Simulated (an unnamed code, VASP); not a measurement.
**One calculation of TiNi, two programs**

Contents of POSCAR:

```
TiNi
1.0
    2.9887892650      0.0000000000      0.0000000000
    0.0000000000      2.9887892650      0.0000000000
    0.0000000000      0.0000000000      2.9887892650
Ti Ni
1 1
Direct
    0.5000000000      0.5000000000      0.5000000000
    0.0000000000      0.0000000000      0.0000000000
```

File INCAR.step1:

```
PREC     = Accurate       # precision mode
ENCUT    = 520            # plane-wave cutoff, eV
ISMEAR   = 0              # smearing method
SIGMA    = 0.1            # smearing width, eV
LREAL    = F              # projectors in reciprocal space
LASPH    = T              # aspherical terms in the spheres
NELM     = 80             # most SCF steps
NBANDS   = 18             # bands
GGA      = PE             # functional
ALGO     = Normal         # electronic algorithm
EDIFF    = 1E-4           # SCF threshold, eV
LWAVE    = T              # write WAVECAR
LCHARG   = F              # write CHGCAR
```

INCAR.step2

```
PREC     = Accurate       # precision mode
ENCUT    = 520            # plane-wave cutoff, eV
EDIFF    = 1E-6           # SCF threshold, eV
ISMEAR   = 0              # smearing method
SIGMA    = 0.1            # smearing width, eV
LREAL    = F              # projectors in reciprocal space
LASPH    = T              # aspherical terms in the spheres
NELM     = 80             # most SCF steps
ALGO     = Normal         # electronic algorithm
ISIF     = 2              # what is computed and relaxed
LWAVE    = F              # write WAVECAR
LCHARG   = F              # write CHGCAR
METAGGA  = R2SCAN         # meta-GGA
LMIXTAU  = T            
NBANDS   = 18             # bands
ISTART   = 1
```

KPOINTS

```
Automatic mesh
0
Gamma
  18 18 18
```

Input for the unnamed code:

```yaml
crystal:
  lattice:
    - [2.9887894991, 0.0, 0.0]
    - [0.0, 2.9887894991, 0.0]
    - [0.0, 0.0, 2.9887894991]
  atoms:
    - { symbol: Ti, position: [0.5, 0.5, 0.5] }
    - { symbol: Ni, position: [0.0, 0.0, 0.0] }
basis:
  ecutwfc: 500
kpoints:
  mp_grid: { grid: [18, 18, 18] }
hamiltonian:
  xc: r2scan
scf:
  occupations: { method: gaussian, width: 0.1 }
output:
  forces: true
  stress: true
  eigenvalues: true
```

Alike in both runs: task single point; functional r2SCAN; k mesh 18 × 18 × 18; occupations gaussian, width 0.1 eV; no spin polarisation.

|  | VASP | unnamed code |
| --- | --- | --- |
| version | VASP 6.6.1 | unnamed code |
| potentials or method | VASP PAW PBE potentials, release 64 (Ti_sv, Ni), cutoff 520 eV | scalar-relativistic, plane waves, PAW |
| valence electrons in the cell | 22 | 30 |

The unnamed code gave:

```
gap on the k mesh at the Fermi level (eV) : none
pressure (GPa)                            : -0.1
```

**Question.** Which values does VASP return?

**Answer.** gap on the k mesh at the Fermi level (eV): none; pressure (GPa): 0.4.

VASP's potentials were made for PBE, not for r2SCAN. A gap of «none» marks a metal or a gap that the smearing closes. With one functional, cell and mesh, what is left measures potentials, basis and numerics. VASP's potentials hold 22 valence electrons a cell and the unnamed code's 30, so a difference there can come from the potentials and not from the codes.

How long it took:

- unnamed code: 9.8 s of wall time on 1 thread of an Intel Xeon Platinum 8488C (Sapphire Rapids), started by `dft run input.yaml --threads 1 --pin off --max-ram 2560MiB --backend cpu --events-out ev --progress --plain --runs-dir out`.

Each run was timed once on a host shared with other jobs, which can slow it. A run may also have computed things that aren't shown. The unnamed code was a development build.
